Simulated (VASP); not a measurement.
# AlAs (F-43m) in VASP: further runs

The runs below take AlAs through single point, with PBE, HSE06.

Everything below comes from runs of VASP 6.6.1. Logs are shortened: lines on timing, memory, paths and dates and some standing lists are left out, and cuts for length are marked.

### 1 The cell of the first run

The structure is cubic, space group F-43m (No. 216). Conventional cell: a = 5.678 Å, b = 5.678 Å, c = 5.678 Å, α = 90.00°, β = 90.00°, γ = 90.00°. Within 3.2 Å of Al (site symmetry -43m) lie 4 As at 2.46 Å. As (site symmetry -43m) has 4 Al at 2.46 Å within 3.2 Å.

### 2 Single point, PBE

File INCAR:

```
PREC     = Accurate       # precision mode
ENCUT    = 500            # plane-wave cutoff, eV
EDIFF    = 1E-6           # SCF threshold, eV
ISMEAR   = 0              # smearing method
SIGMA    = 0.01           # smearing width, eV
LREAL    = False          # projectors in reciprocal space
LASPH    = True           # aspherical terms in the spheres
NELM     = 120            # most SCF steps
ALGO     = Normal         # electronic algorithm
ISIF     = 2              # what is computed and relaxed
LWAVE    = False          # write WAVECAR
LCHARG   = True           # write CHGCAR
GGA      = PE             # functional
LELF     = True           # ELF
LVHAR    = True         
NBANDS   = 11             # bands
GGA_COMPAT= False
```

File KPOINTS:

```
regular mesh
0
Gamma
  12 12 12
```

File POSCAR:

```
AlAs
1.0
    0.0000000000      2.8389251757      2.8389251757
    2.8389251757      0.0000000000      2.8389251757
    2.8389251757      2.8389251757      0.0000000000
Al As
1 1
Direct
    0.0000000000      0.0000000000      0.0000000000
    0.2500000000      0.2500000000      0.2500000000
```

Potentials or basis: VASP PAW PBE potentials, release 64 (Al, As).

On the command line:

```
> cat potpaw_PBE.64/Al/POTCAR potpaw_PBE.64/As/POTCAR > POTCAR
> mpirun -np 1 vasp_std > vasp.out
```

OUTCAR:

```text
PREC = Accurate
   ENCUT = 500
   EDIFF = 1E-6
   ISMEAR = 0
   LREAL = False
   LASPH = True
   NELM = 120
   ISIF = 2
   GGA = PE

 ion  position               nearest neighbor table
   1  0.000  0.000  0.000-   2 2.46   2 2.46   2 2.46   2 2.46
   2  0.250  0.250  0.250-   1 2.46   1 2.46   1 2.46   1 2.46

  LATTYP: Found a face centered cubic cell.
 ALAT       =     5.6778503514

  Lattice vectors:

 A1 = (   0.0000000000,   2.8389251757,   2.8389251757)
 A2 = (   2.8389251757,   0.0000000000,   2.8389251757)
 A3 = (   2.8389251757,   2.8389251757,   0.0000000000)

Analysis of symmetry for initial positions (statically):
=====================================================================
 Subroutine PRICEL returns:
 Original cell was already a primitive cell.

 Routine SETGRP: Setting up the symmetry group for a
 face centered cubic supercell.

 Subroutine GETGRP returns: Found 24 space group operations
 (whereof 24 operations were pure point group operations)
 out of a pool of 48 trial point group operations.

The static configuration has the point symmetry T_d .

Analysis of symmetry for dynamics (positions and initial velocities):
=====================================================================
 Subroutine PRICEL returns:
 Original cell was already a primitive cell.

 Routine SETGRP: Setting up the symmetry group for a
 face centered cubic supercell.

 Subroutine GETGRP returns: Found 24 space group operations
 (whereof 24 operations were pure point group operations)
 out of a pool of 48 trial point group operations.

The dynamic configuration has the point symmetry T_d .

 Subroutine INISYM returns: Found 24 space group operations
 (whereof 24 operations are pure point group operations),
 and found     1 'primitive' translations

----------------------------------------------------------------------------------------

                                     Primitive cell

  volume of cell :      45.7606

  direct lattice vectors                    reciprocal lattice vectors
     0.000000000  2.838925176  2.838925176    -0.176122993  0.176122993  0.176122993
     2.838925176  0.000000000  2.838925176     0.176122993 -0.176122993  0.176122993
     2.838925176  2.838925176  0.000000000     0.176122993  0.176122993 -0.176122993

  length of vectors
     4.014846486  4.014846486  4.014846486     0.305053973  0.305053973  0.305053973

  position of ions in fractional coordinates (direct lattice)
     0.000000000  0.000000000  0.000000000
     0.250000000  0.250000000  0.250000000

  ion indices of the primitive-cell ions
   primitive index   ion index
                 1           1
                 2           2

----------------------------------------------------------------------------------------

 KPOINTS: regular mesh

Automatic generation of k-mesh.
 Grid dimensions read from file:
 generate k-points for:   12   12   12

 Generating k-lattice:

  Cartesian coordinates                     Fractional coordinates (reciprocal lattice)
    -0.014676916  0.014676916  0.014676916     0.083333333  0.000000000  0.000000000
     0.014676916 -0.014676916  0.014676916     0.000000000  0.083333333  0.000000000
     0.014676916  0.014676916 -0.014676916     0.000000000  0.000000000  0.083333333

  Length of vectors
     0.025421164  0.025421164  0.025421164

  Shift w.r.t. Gamma in fractional coordinates (k-lattice)
     0.000000000  0.000000000  0.000000000

 Subroutine IBZKPT returns following result:
 ===========================================

 Found     72 irreducible k-points:

 Following reciprocal coordinates:
            Coordinates               Weight
  0.000000  0.000000  0.000000      1.000000
  0.083333  0.000000  0.000000      8.000000
  0.166667  0.000000  0.000000      8.000000
  0.250000  0.000000  0.000000      8.000000
  0.333333  0.000000  0.000000      8.000000
  0.416667  0.000000  0.000000      8.000000
[... 16 lines left out ...]
  0.500000  0.166667  0.000000     24.000000
 -0.416667  0.166667  0.000000     24.000000
 [... further k-points ...]
   k-points           NKPTS =     72   k-points in BZ     NKDIM =     72   number of bands    NBANDS=     11
   number of dos      NEDOS =    301   number of ions     NIONS =      2
   total plane-waves  NPLWV =  27000
   dimension x,y,z NGX =    30 NGY =   30 NGZ =   30
   dimension x,y,z NGXF=    60 NGYF=   60 NGZF=   60
   ions per type =               1   1
   NGX,Y,Z   is equivalent  to a cutoff of  12.42, 12.42, 12.42 a.u.
   NGXF,Y,Z  is equivalent  to a cutoff of  24.84, 24.84, 24.84 a.u.
 SYSTEM =  unknown system
   PREC   = accura    normal or accurate (medium, high low for compatibility)
   ISTART =      0    job   : 0-new  1-cont  2-samecut
   ICHARG =      2    charge: 1-file 2-atom 10-const
   ISPIN  =      1    spin polarized calculation?
   LNONCOLLINEAR =      F non collinear calculations
   LSORBIT =      F    spin-orbit coupling
   LASPH  =      T    aspherical Exc in radial PAW
   ENCUT  =  500.0 eV  36.75 Ry    6.06 a.u.   7.32  7.32  7.32*2*pi/ulx,y,z
   NELM   =    120;   NELMIN=  2; NELMDL= -5     # of ELM steps
   EDIFF  = 0.1E-05   stopping-criterion for ELM
   LREAL  =      F    real-space projection
   EDIFFG = 0.1E-04   stopping-criterion for IOM
   NSW    =      0    number of steps for IOM
   IBRION =     -1    ionic relax: 0-MD 1-quasi-New 2-CG
   NFREE  =      0    steps in history (QN), initial steepest desc. (CG)
   ISIF   =      2    stress and relaxation
   ISYM   =      2    0-nonsym 1-usesym 2-fastsym
   POTIM  = 0.5000    time-step for ionic-motion
   TEBEG  =    0.0;   TEEND  =   0.0 temperature during run
   PSTRESS=    0.0 pullay stress
   NELECT =       8.0000    total number of electrons
   NUPDOWN=      -1.0000    fix difference up-down
   EMIN   =  10.00;   EMAX   =-10.00  energy-range for DOS
   EFERMI =   0.00;   METHOD = LEGACY
   ISMEAR =     0;   SIGMA  =   0.01  broadening in eV -4-tet -1-fermi 0-gaus
   EFERMI_NEDOS =   21; number of points for ismear=-14 and -15
   IALGO  =     38    algorithm
   IMIX   =      4    mixing-type and parameters
     AMIX     =   0.40;   BMIX     =  1.00
     AMIX_MAG =   1.60;   BMIX_MAG =  1.00
  volume/ion in A,a.u.               =      22.88       154.40
  Fermi-wavevector in a.u.,A,eV,Ry     =   0.915393  1.729842 11.400923  0.837944
  Thomas-Fermi vector in A             =   2.040129
   LORBIT       =      0    0 simple, 1 ext, 2 COOP (PROOUT), +10 PAW based schemes
   GGA     = PE    functional components
   LHFCALC =     F    Hartree Fock is set to
   AEXX    =    0.0000 exact exchange contribution
   IVDW    =     0    specifies the selected vdW correction
   LEPSILON=     F    determine dielectric tensor
   LRPA    =     F    only Hartree local field effects (RPA)
 non-spin polarized calculation
 Gauss-broadening in eV      SIGMA  =   0.01
  energy-cutoff  :      500.00
  volume of cell :       45.76
 maximum number of plane-waves:      1211
 NGX is ok and might be reduce to    30
   NGX = 15   NGY = 15   NGZ = 15

 number of electron       7.9999999 magnetization

 Free energy of the ion-electron system (eV)
  ---------------------------------------------------
  ext. energy  EPLUGINS =         0.00000000
  ---------------------------------------------------
  free energy    TOTEN  =        -9.38118711 eV

  energy without entropy =       -9.38118711  energy(sigma->0) =       -9.38118711

 E-fermi :   3.9027     XC(G=0):  -9.0070

 val. band max:        3.8119415298   @ k =   0.0000   0.0000   0.0000
 cond. band min:       5.2629486298   @ k =   0.5000   0.5000   0.0000
 fundamental gap:      1.4510071000
 Fermi energy:         3.9026575870

 k-point     1 :       0.0000    0.0000    0.0000
  band No.  band energies     occupation
      1      -8.0025      2.00000
      2       3.8119      2.00000
      3       3.8119      2.00000
      4       3.8119      2.00000
      5       5.8016      0.00000
      6       8.0845      0.00000
      7       8.0845      0.00000
      8       8.0845      0.00000
      9      12.6347      0.00000
     10      12.8064      0.00000
     11      12.8064      0.00000

 k-point     2 :       0.0833    0.0000    0.0000
  band No.  band energies     occupation
      1      -7.9347      2.00000
      2       3.0293      2.00000
      3       3.7361      2.00000
      4       3.7361      2.00000
      5       6.3330      0.00000
      6       8.1982      0.00000
      7       8.2208      0.00000
      8       8.2208      0.00000
      9      12.4598      0.00000
     10      12.4598      0.00000
     11      13.0073      0.00000

 k-point     3 :       0.1667    0.0000    0.0000
  band No.  band energies     occupation
      1      -7.7374      2.00000
      2       1.7219      2.00000
      3       3.5511      2.00000
      4       3.5511      2.00000
      5       6.5931      0.00000
      6       8.5178      0.00000
      7       8.5178      0.00000
      8       8.9677      0.00000
      9      12.0322      0.00000
     10      12.0322      0.00000
     11      13.5169      0.00000

 k-point     4 :       0.2500    0.0000    0.0000
  band No.  band energies     occupation
      1      -7.4321      2.00000
      2       0.4429      2.00000
      3       3.3368      2.00000
      4       3.3368      2.00000
      5       6.3923      0.00000
      6       8.7070      0.00000
      7       8.7070      0.00000
      8      10.2138      0.00000
      9      12.1045      0.00000
     10      12.1045      0.00000
     11      13.1833      0.00000

 k-point     5 :       0.3333    0.0000    0.0000
  band No.  band energies     occupation
      1      -7.0675      2.00000
      2      -0.6530      2.00000
      3       3.1536      2.00000
      4       3.1536      2.00000
      5       6.1474      0.00000
      6       8.6626      0.00000
      7       8.6626      0.00000
      8      11.2715      0.00000
      9      12.8319      0.00000
     10      12.8319      0.00000
     11      13.1382      0.00000
[... 211 lines left out ...]
 k-point    21 :       0.3333    0.1667    0.0000
  band No.  band energies     occupation
      1      -7.1011      2.00000
      2      -0.0150      2.00000
      3       2.3945      2.00000
      4       2.5945      2.00000
      5       6.8874      0.00000
      6       8.2861      0.00000
      7       9.3548      0.00000
      8      10.0012      0.00000
      9      12.5524      0.00000
     10      13.9276      0.00000
     11      14.8208      0.00000

 k-point    22 :       0.4167    0.1667    0.0000
  band No.  band energies     occupation
      1      -6.7561      2.00000
      2      -0.8710      2.00000
      3       2.0181      2.00000
      4       2.5204      2.00000
      5       6.7875      0.00000
      6       8.6238      0.00000
      7       9.7428      0.00000
      8       9.8268      0.00000
      9      13.5068      0.00000
     10      14.9422      0.00000
     11      15.0206      0.00000

 k-point    23 :       0.5000    0.1667    0.0000
  band No.  band energies     occupation
      1      -6.4968      2.00000
      2      -1.4174      2.00000
      3       1.7165      2.00000
      4       2.5597      2.00000
      5       6.7640      0.00000
      6       8.5710      0.00000
      7       9.5745      0.00000
      8      10.9056      0.00000
      9      13.4645      0.00000
     10      15.1722      0.00000
     11      15.6644      0.00000

 k-point    24 :      -0.4167    0.1667    0.0000
  band No.  band energies     occupation
      1      -6.4570      2.00000
      2      -1.4916      2.00000
      3       1.5372      2.00000
      4       2.7057      2.00000
      5       6.8629      0.00000
      6       8.5596      0.00000
      7       9.3727      0.00000
      8      11.9265      0.00000
      9      13.1581      0.00000
     10      13.5783      0.00000
     11      15.0743      0.00000

 [... further k-points ...]
[... 5 lines left out ...]
  --------------------------------------------------------------------------------------
  -------------------------------------------------------------------------------------
  Total        0.5922214      0.5922214      0.5922214     -0.0000000     -0.0000000     -0.0000000
  in kB       20.7349422     20.7349422     20.7349422     -0.0000000     -0.0000000     -0.0000000
  external PRESSURE =      20.7349422 kB  Pullay stress =       0.0000000 kB

 VOLUME and BASIS-vectors are now :
 -----------------------------------------------------------------------------
  energy-cutoff  :      500.00
  volume of cell :       45.76
      direct lattice vectors                 reciprocal lattice vectors
     0.000000000  2.838925176  2.838925176    -0.176122993  0.176122993  0.176122993
     2.838925176  0.000000000  2.838925176     0.176122993 -0.176122993  0.176122993
     2.838925176  2.838925176  0.000000000     0.176122993  0.176122993 -0.176122993

 POSITION                                       TOTAL-FORCE (eV/Angst)
 -----------------------------------------------------------------------------------
      0.00000      0.00000      0.00000        -0.000000     -0.000000     -0.000000
      1.41946      1.41946      1.41946         0.000000      0.000000      0.000000
 -----------------------------------------------------------------------------------
    total drift:                               -0.000000     -0.000000     -0.000000

  FREE ENERGIE OF THE ION-ELECTRON SYSTEM (eV)
  ---------------------------------------------------
  free  energy   TOTEN  =        -9.3811871147 eV

  energy  without entropy=       -9.3811871147  energy(sigma->0) =       -9.38118711
```

Run time: 14 s. Hardware: 1 thread of Intel Xeon 6975P-C (Granite Rapids), shared host; peak memory 0.19 GiB.

What came out:

| Item | Value |
| --- | --- |
| Free energy | -9.3812 eV |
| Pressure | 2.1 GPa |
| Band gap on the k mesh | 1.45 eV, indirect (least direct gap 1.99 eV) |

### 3 Single point, HSE06

POSCAR is that of step 2.

File INCAR.step1:

```
SYSTEM = AlAs
PREC = Accurate
ENCUT = 400
EDIFF = 1E-5
ISMEAR = 0
SIGMA = 0.01
LREAL = .FALSE.
LASPH = .TRUE.
NELM = 120
ALGO = Normal
ISIF = 2
LWAVE = .TRUE.
NBANDS = 11
GGA = PE
GGA_COMPAT = .FALSE.
```

File INCAR.step2:

```
SYSTEM = AlAs
PREC = Accurate
ENCUT = 400
EDIFF = 1E-6
ISMEAR = 0
SIGMA = 0.01
LREAL = .FALSE.
LASPH = .TRUE.
NELM = 120
ALGO = Normal
ISIF = 2
LWAVE = .FALSE.
LCHARG = .TRUE.
GGA = PE
LHFCALC = .TRUE.
HFSCREEN = 0.2079
PRECFOCK = Normal
LELF = .TRUE.
LVHAR = .TRUE.
NBANDS = 11
ISTART = 1
GGA_COMPAT = .FALSE.
```

File KPOINTS:

```
Automatic mesh
0
G
  4 4 4
  0 0 0
```

Potentials or basis: VASP PAW PBE potentials, release 64 (Al, As).

On the command line:

```
> cat potpaw_PBE.64/Al/POTCAR potpaw_PBE.64/As/POTCAR > POTCAR
> cp INCAR.step1 INCAR
> mpirun -np 1 vasp_std > vasp.out
> cp INCAR.step2 INCAR
> mpirun -np 1 vasp_std > vasp.out
```

It took 38 s on 1 thread of Intel Xeon 6975P-C (Granite Rapids), shared host; peak memory 0.25 GiB.

Results (log left out):

| Quantity | Value |
| --- | --- |
| Free energy | -10.8720 eV |
| Pressure | 0.2 GPa |
| Band gap on the k mesh | 2.11 eV, indirect (least direct gap 2.89 eV) |

Levels at points of the mesh, in eV from the valence-band top:
```csv
k point,band 1,band 2,band 3,band 4,band 5,band 6,band 7,band 8,band 9
"(0.00, 0.00, 0.00)",-13.01,0.00,0.00,0.00,2.89,5.13,5.13,5.13,9.84
"(0.50, 0.00, 0.00)",-11.42,-6.07,-0.89,-0.89,2.90,5.54,5.54,8.69,12.30
"(0.50, 0.50, 0.00)",-10.80,-5.93,-2.35,-2.35,2.11,3.00,11.58,11.58,12.98
```

Caveat: the k points lie up to 0.48 Å⁻¹ apart; the PAW data sets were made with another functional, which shifts forces and pressure a little. A k mesh can miss the band edges.

### 4 Single point, HSE06

POSCAR is that of step 3.

File INCAR.step1:

```
PREC = Accurate
ENCUT = 400
EDIFF = 1E-5
ISMEAR = 0
SIGMA = 0.01
LREAL = False
LASPH = True
NELM = 120
ALGO = Normal
ISIF = 2
LWAVE = True
NBANDS = 11
GGA = PE
GGA_COMPAT = False
```

File INCAR.step2:

```
PREC = Accurate
ENCUT = 400
EDIFF = 1E-6
ISMEAR = 0
SIGMA = 0.01
LREAL = False
LASPH = True
NELM = 120
ALGO = Normal
ISIF = 2
LWAVE = False
LCHARG = True
GGA = PE
LHFCALC = True
HFSCREEN = 0.2079
PRECFOCK = Normal
LELF = True
LVHAR = True
NBANDS = 11
ISTART = 1
GGA_COMPAT = False
```

File KPOINTS:

```
regular mesh
0
Gamma
  6 6 6
```

On the command line:

```
> cat potpaw_PBE.64/Al/POTCAR potpaw_PBE.64/As/POTCAR > POTCAR
> cp INCAR.step1 INCAR
> mpirun -np 1 vasp_std > vasp.out
> cp INCAR.step2 INCAR
> mpirun -np 1 vasp_std > vasp.out
```

Wall time 3.7 min (1 thread of Intel Xeon 6975P-C (Granite Rapids), shared host); peak memory 0.27 GiB.

The run converged. Its results:

- Free energy: -10.9648 eV
- Pressure: -0.1 GPa
- Band gap on the k mesh: 2.10 eV, indirect (least direct gap 2.85 eV)

Levels at points of the mesh, in eV from the valence-band top:
```
           k point  band 2  band 3  band 4  band 5  band 6  band 7
(0.00, 0.00, 0.00)    0.00    0.00    0.00    2.85    5.13    5.13
(0.50, 0.00, 0.00)   -6.08   -0.90   -0.90    2.88    5.54    5.54
(0.50, 0.50, 0.00)   -5.94   -2.36   -2.36    2.10    2.99   11.58
```

Caveat: the PAW data sets were made with another functional, which shifts forces and pressure a little.

### 5 Summary

| level | k mesh | cutoff (eV) | grid for exact exchange (PRECFOCK) | screening parameter | gap on the mesh (eV) | pressure (GPa) |
| --- | --- | --- | --- | --- | --- | --- |
| PBE | 12 × 12 × 12 | 500 | - | - | 1.45 | 2.1 |
| HSE06 | 4 × 4 × 4 | 400 | Normal | 0.2079 1/Å | 2.11 | 0.2 |
| HSE06 | 6 × 6 × 6 | 400 | Normal | 0.2079 1/Å | 2.10 | -0.1 |

Alike in all rows: task single point; potentials or basis VASP PAW PBE potentials, release 64 (Al, As); no spin polarisation; cell as given; smearing gaussian 0.01 eV.

Caveats: some runs use coarse meshes; the PAW data sets were made with another functional, which shifts forces and pressure a little (some runs).

Total energies depend on the potentials used, so only differences within one code and one set of settings carry meaning.
